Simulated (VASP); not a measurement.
Runs of VASP 6.6.1 on KCl. The structure is that of space group P6_3/mmc (No. 194), or close to it. The cells are those of the table. 

| task | level | potentials or basis | cell | k mesh | cutoff (eV) | smearing | gap on the mesh (eV) | pressure (GPa) |
| --- | --- | --- | --- | --- | --- | --- | --- | --- |
| single point | r2SCAN | VASP PAW PBE potentials, release 64 (K_sv, Cl) | a = 4.340, b = 4.340, c = 7.636 Å, angles 90.0, 90.0, 120.0°, 4 atoms | 12 × 12 × 4 | 520 | gaussian 0.01 eV | 5.77 | 0.0 |
| single point | PBE | VASP PAW PBE potentials, release 64 (K_sv, Cl) | a = 4.340, b = 4.340, c = 7.636 Å, angles 90.0, 90.0, 120.0°, 4 atoms | 6 × 6 × 2 | 500 | gaussian 0.01 eV | 5.12 | (a) |
| relaxation of cell and atoms | LDA | VASP PAW LDA potentials, release 64 (K_sv, Cl) | relaxed from a = 4.410, b = 4.410, c = 7.734 Å, angles 90.0, 90.0, 120.0°, 4 atoms | 6 × 6 × 4 | 600 | fermi-dirac 0.02 eV | 5.01 | 0.0 |
| dielectric tensor | PBE | VASP PAW PBE potentials, release 64 (K_sv, Cl) | a = 4.340, b = 4.340, c = 7.636 Å, angles 90.0, 90.0, 120.0°, 4 atoms | 6 × 6 × 4 | 520 | gaussian 0.01 eV | 5.12 | - |

Alike in all rows: no spin polarisation.

Q: Estimate the missing entries.

A: (a) 0.8.

Caveats: the PAW data sets were made with another functional, which shifts forces and pressure a little (at least some runs).

A k mesh can miss the band edges.

Time and hardware: 4 timed runs behind this (inputs of 4 atoms) took 28 s to 27 min of wall time each, on one MPI rank of AMD EPYC 7R13 (Zen 3) or Intel Xeon 8259CL. Among them: PBE single point, 28 s; LDA cell relaxation, 8.3 min; r2SCAN single point, 16 min. Launch command: `mpirun -np 1 vasp_std > vasp.out`. Each time covers all that its run computed. The hosts were shared with other jobs, which can slow a run.
